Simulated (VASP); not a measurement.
Wanted: the native input for a VASP 6.6.1 run.

- Task: single point
- Functional: LDA
- Potentials or basis: VASP PAW LDA potentials, release 64 (In_d, Se)
- Cutoff: 520 eV
- k mesh: 7 × 7 × 6
- Occupations: fermi-dirac, width 0.05 eV
- Spin: no spin polarisation
- Dipole correction: no
- Further INCAR settings: ALGO = Normal; EDIFF = 1e-06; NBANDS = 27

The structure of InSe lies in POSCAR:

```
InSe
1.0
    5.9030647348     -2.0816869103      0.0000000000
    5.9030647348      2.0816869103      0.0000000000
   -1.7459097331      0.0000000000      4.8341359509
In Se
2 2
Direct
    0.8882032500      0.8882032500      0.0468413600
    0.1117967500      0.1117967500      0.9531586400
    0.6609275900      0.6609275900      0.6689556200
    0.3390724100      0.3390724100      0.3310443800
```

The input as run:

INCAR

```
  ALGO = Normal
  EDIFF = 1E-6
  ENCUT = 520
  GGA = CA
  ISIF = 2
  ISMEAR = -1
  LASPH = T
  LCHARG = F
  LREAL = F
  LWAVE = F
  NBANDS = 27
  NELM = 100
  PREC = Accurate
  SIGMA = 0.05
```

KPOINTS

```
k-points
0
Gamma
  7 7 6
```

Potentials or basis: VASP PAW LDA potentials, release 64 (In_d, Se).

Run with:

```console
$ cat potpaw_LDA.64/In_d/POTCAR potpaw_LDA.64/Se/POTCAR > POTCAR
$ mpirun -np 1 vasp_std > vasp.out
```

It gave:

```yaml
Pressure: -4.3 GPa
Largest_force: 0.340 eV/Å
Band_gap_on_the_k_mesh: 0.94 eV (least direct gap 0.96 eV)
```

Caveat: the cell stands under tension; spin-orbit coupling is left out, which moves the levels of the heavy elements.

Wall time 3.7 min on 1 thread of AMD EPYC 9R45 96-Core Processor (Zen 5), with other jobs on the host, peak memory 0.37 GiB.
